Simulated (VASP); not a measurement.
# SnO (Cmc2_1) in VASP: single point with PBE

Aim: the single point of SnO with PBE.

Program: VASP 6.6.1. These are calculated values, not measurements. Logs are shortened: lines on timing, memory, paths and dates and some standing lists are left out, and cuts for length are marked.

## 1. The cell of the first run

It takes space group Cmc2_1 (No. 36, orthorhombic). The conventional cell has a = 4.949 Å, b = 5.662 Å, c = 11.008 Å, α = 90.00°, β = 90.00°, γ = 90.00°. Sn (site symmetry m) has 2 O at 1.97 Å within 2.6 Å. Within 2.8 Å of Sn (site symmetry m) lie 4 O at 2.13 to 2.50 Å. Within 2.4 Å of O (site symmetry 1) lie 1 O at 1.78 Å and 2 Sn at 1.97 to 2.13 Å.

## 2. Single point, PBE

The input, INCAR:

```
PREC     = Accurate       # precision mode
ENCUT    = 600            # plane-wave cutoff, eV
EDIFF    = 1E-6           # SCF threshold, eV
ISMEAR   = -1             # smearing method
SIGMA    = 0.02           # smearing width, eV
LREAL    = False          # projectors in reciprocal space
LASPH    = True           # aspherical terms in the spheres
NELM     = 120            # most SCF steps
ALGO     = Normal         # electronic algorithm
ISIF     = 2              # what is computed and relaxed
LWAVE    = False          # write WAVECAR
LCHARG   = False          # write CHGCAR
GGA      = PE             # functional
NBANDS   = 50             # bands
GGA_COMPAT= False
```

The input, KPOINTS:

```
Automatic mesh
0
Gamma
  9 9 4
```

The input, POSCAR:

```
SnO
1.0
    2.4747457481     -2.8311091359      0.0000000000
    2.4747457481      2.8311091359      0.0000000000
    0.0000000000      0.0000000000     11.0076690877
Sn O
4 4
Direct
    0.5590000000      0.4410000000      0.2460000000
    0.4410000000      0.5590000000      0.7460000000
    0.0000000000      0.0000000000      0.5000000000
    0.0000000000      0.0000000000      0.0000000000
    0.9300000000      0.4300000000      0.1200000000
    0.0700000000      0.5700000000      0.6200000000
    0.5700000000      0.0700000000      0.1200000000
    0.4300000000      0.9300000000      0.6200000000
```

Potentials or basis: VASP PAW PBE potentials, release 64 (Sn_d, O).

Started as:

```console
> cat potpaw_PBE.64/Sn_d/POTCAR potpaw_PBE.64/O/POTCAR > POTCAR
> mpirun -np 1 vasp_std > vasp.out
```

OUTCAR:

```text
PREC = Accurate
   ENCUT = 600
   EDIFF = 1E-6
   ISMEAR = -1
   LREAL = False
   LASPH = True
   NELM = 120
   ISIF = 2
   GGA = PE

 ion  position               nearest neighbor table
   1  0.559  0.441  0.246-   5 1.97   7 1.97   7 2.74   5 2.74   4 3.68   4 3.68   4 3.68   3 3.75
                             3 3.75   3 3.75
   2  0.441  0.559  0.746-   6 1.97   8 1.97   6 2.74   8 2.74   3 3.68   3 3.68   3 3.68   4 3.75
                             4 3.75   4 3.75
   3  0.000  0.000  0.500-   6 2.13   8 2.13   6 2.50   8 2.50   2 3.68   2 3.68   2 3.68   1 3.75
                             1 3.75   1 3.75
   4  0.000  0.000  0.000-   5 2.13   7 2.13   7 2.50   5 2.50   1 3.68   1 3.68   1 3.68   2 3.75
                             2 3.75   2 3.75
   5  0.930  0.430  0.120-   7 1.78   1 1.97   4 2.13   4 2.50   1 2.74
   6  0.070  0.570  0.620-   8 1.78   2 1.97   3 2.13   3 2.50   2 2.74
   7  0.570  0.070  0.120-   5 1.78   1 1.97   4 2.13   4 2.50   1 2.74
   8  0.430  0.930  0.620-   6 1.78   2 1.97   3 2.13   3 2.50   2 2.74

  LATTYP: Found a base centered orthorhombic cell.
 ALAT       =     4.9494914962
 B/A-ratio  =     1.1440000000
 C/A-ratio  =     2.2240000000

  Lattice vectors:

 A1 = (   2.4747457481,  -2.8311091359,   0.0000000000)
 A2 = (   2.4747457481,   2.8311091359,   0.0000000000)
 A3 = (   0.0000000000,   0.0000000000,  11.0076690877)

Analysis of symmetry for initial positions (statically):
=====================================================================
 Subroutine PRICEL returns:
 Original cell was already a primitive cell.

 Routine SETGRP: Setting up the symmetry group for a
 base centered orthorhombic supercell.

 Subroutine GETGRP returns: Found  4 space group operations
 (whereof  2 operations were pure point group operations)
 out of a pool of  8 trial point group operations.

The static configuration has the point symmetry C_1h.
 The point group associated with its full space group is C_2v.

Analysis of symmetry for dynamics (positions and initial velocities):
=====================================================================
 Subroutine PRICEL returns:
 Original cell was already a primitive cell.

 Routine SETGRP: Setting up the symmetry group for a
 base centered orthorhombic supercell.

 Subroutine GETGRP returns: Found  4 space group operations
 (whereof  2 operations were pure point group operations)
 out of a pool of  8 trial point group operations.

The dynamic configuration has the point symmetry C_1h.
[... 118 lines left out ...]
   ISIF   =      2    stress and relaxation
   ISYM   =      2    0-nonsym 1-usesym 2-fastsym
   POTIM  = 0.5000    time-step for ionic-motion
   TEBEG  =    0.0;   TEEND  =   0.0 temperature during run
   PSTRESS=    0.0 pullay stress
   NELECT =      80.0000    total number of electrons
   NUPDOWN=      -1.0000    fix difference up-down
   EMIN   =  10.00;   EMAX   =-10.00  energy-range for DOS
   EFERMI =   0.00;   METHOD = LEGACY
   ISMEAR =    -1;   SIGMA  =   0.02  broadening in eV -4-tet -1-fermi 0-gaus
   EFERMI_NEDOS =   21; number of points for ismear=-14 and -15
   IALGO  =     38    algorithm
   IMIX   =      4    mixing-type and parameters
     AMIX     =   0.40;   BMIX     =  1.00
     AMIX_MAG =   1.60;   BMIX_MAG =  1.00
  volume/ion in A,a.u.               =      19.28       130.11
  Fermi-wavevector in a.u.,A,eV,Ry     =   1.315328  2.485609 23.539263  1.730087
  Thomas-Fermi vector in A             =   2.445518
   LORBIT       =      0    0 simple, 1 ext, 2 COOP (PROOUT), +10 PAW based schemes
   GGA     = PE    functional components
   LHFCALC =     F    Hartree Fock is set to
   AEXX    =    0.0000 exact exchange contribution
   IVDW    =     0    specifies the selected vdW correction
   LEPSILON=     F    determine dielectric tensor
   LRPA    =     F    only Hartree local field effects (RPA)
 non-spin polarized calculation
  energy-cutoff  :      600.00
  volume of cell :      154.25
 maximum number of plane-waves:      5185
 NGX is ok and might be reduce to    30

 number of electron      80.0000004 magnetization

 Free energy of the ion-electron system (eV)
  ---------------------------------------------------
  ext. energy  EPLUGINS =         0.00000000
  ---------------------------------------------------
  free energy    TOTEN  =       -37.48311405 eV

  energy without entropy =      -37.47859285  energy(sigma->0) =      -37.48085345

 E-fermi :   6.6815     XC(G=0):  -9.7711

 val. band max:        6.6807851201   @ k =  -0.3333   0.3333   0.5000
 cond. band min:       6.6823094430   @ k =   0.4444   0.4444   0.5000
 fundamental gap:      0.0015243229
 Fermi energy:         6.6815226432

 k-point     1 :       0.0000    0.0000    0.0000
  band No.  band energies     occupation
      1     -16.2714      2.00000
      2     -16.2685      2.00000
      3     -15.7538      2.00000
      4     -15.7478      2.00000
      5     -15.5292      2.00000
      6     -15.5225      2.00000
[... 1261 lines left out ...]
     49      10.6874      0.00000
     50      10.7293      0.00000

 [... further k-points ...]

------------------------ aborting loop because EDIFF is reached ----------------------------------------

  FORCE on cell =-STRESS in cart. coord.  units (eV):
  Direction    XX          YY          ZZ          XY          YZ          ZX
  --------------------------------------------------------------------------------------
  -------------------------------------------------------------------------------------
  Total       34.0946793      2.6574718      2.1818301      0.0000000      0.0000000      0.0000000
  in kB      354.1478689     27.6036607     22.6630806      0.0000000      0.0000000      0.0000000
  external PRESSURE =     134.8048701 kB  Pullay stress =       0.0000000 kB

 VOLUME and BASIS-vectors are now :
 -----------------------------------------------------------------------------
  energy-cutoff  :      600.00
  volume of cell :      154.25
      direct lattice vectors                 reciprocal lattice vectors
     2.474745748 -2.831109136  0.000000000     0.202040957 -0.176609228  0.000000000
     2.474745748  2.831109136  0.000000000     0.202040957  0.176609228  0.000000000
     0.000000000  0.000000000 11.007669088     0.000000000  0.000000000  0.090845754

 POSITION                                       TOTAL-FORCE (eV/Angst)
 -----------------------------------------------------------------------------------
      2.47475     -0.33407      2.70789         0.000000      2.650728      1.776940
      2.47475      0.33407      8.21172         0.000000     -2.650728      1.776940
      0.00000      0.00000      5.50383         0.000000      1.152697      0.693185
      0.00000      0.00000      0.00000         0.000000     -1.152697      0.693185
      3.36565     -1.41555      1.32092         9.552531     -0.688557     -1.235062
      1.58384      1.41555      6.82475        -9.552531      0.688557     -1.235062
      1.58384     -1.41555      1.32092        -9.552531     -0.688557     -1.235062
      3.36565      1.41555      6.82475         9.552531      0.688557     -1.235062
 -----------------------------------------------------------------------------------
    total drift:                               -0.000000      0.000000     -0.000063

  FREE ENERGIE OF THE ION-ELECTRON SYSTEM (eV)
  ---------------------------------------------------
  free  energy   TOTEN  =       -37.4831140522 eV

  energy  without entropy=      -37.4785928488  energy(sigma->0) =      -37.48085345
```

stdout:

```text
POSCAR found type information on POSCAR SnO
 POSCAR found :  2 types and       8 ions
 scaLAPACK will be used
 LDA part: xc-table for (Slater+PW92), standard interpolation
 POSCAR, INCAR and KPOINTS ok, starting setup
 FFT: planning ... GRIDC
 FFT: planning ... GRID_SOFT
 FFT: planning ... GRID
 WAVECAR not read
 entering main loop
```

It took 25 min on 1 thread of Intel Xeon 8259CL, shared host; peak memory 0.62 GiB.

What came out:

| Quantity | Value |
| --- | --- |
| Free energy | -37.4831 eV |
| Pressure | 13.5 GPa |
| Largest force | 9.657 eV/Å |
| Band gap on the k mesh | zero (bands 40 and 41 overlap by 0.29 eV) |

Forces in eV/Å, atoms in the order of the input:
```
Sn   0.000  2.651  1.777
Sn   0.000 -2.651  1.777
Sn   0.000  1.153  0.693
Sn   0.000 -1.153  0.693
O    9.553 -0.689 -1.235
O   -9.553  0.689 -1.235
O   -9.553 -0.689 -1.235
O    9.553  0.689 -1.235
```

Levels at points of the mesh, in eV from the Fermi level:
```csv
k point,band 38,band 39,band 40,band 41,band 42,band 43
"(0.00, 0.00, 0.00)",-1.51,-0.09,-0.05,0.95,2.32,2.37
"(0.00, 0.00, 0.50)",-2.52,-0.07,-0.07,1.60,1.60,2.79
```

Caveat: the stress differs along the axes, from 2 to 35 GPa; semilocal functionals underestimate gaps, and a narrow one can read as zero; spin-orbit coupling is left out, which moves the levels of the heavy elements; forces of over 1 eV/Å act on the atoms, so gaps and moduli don't describe the material at rest.
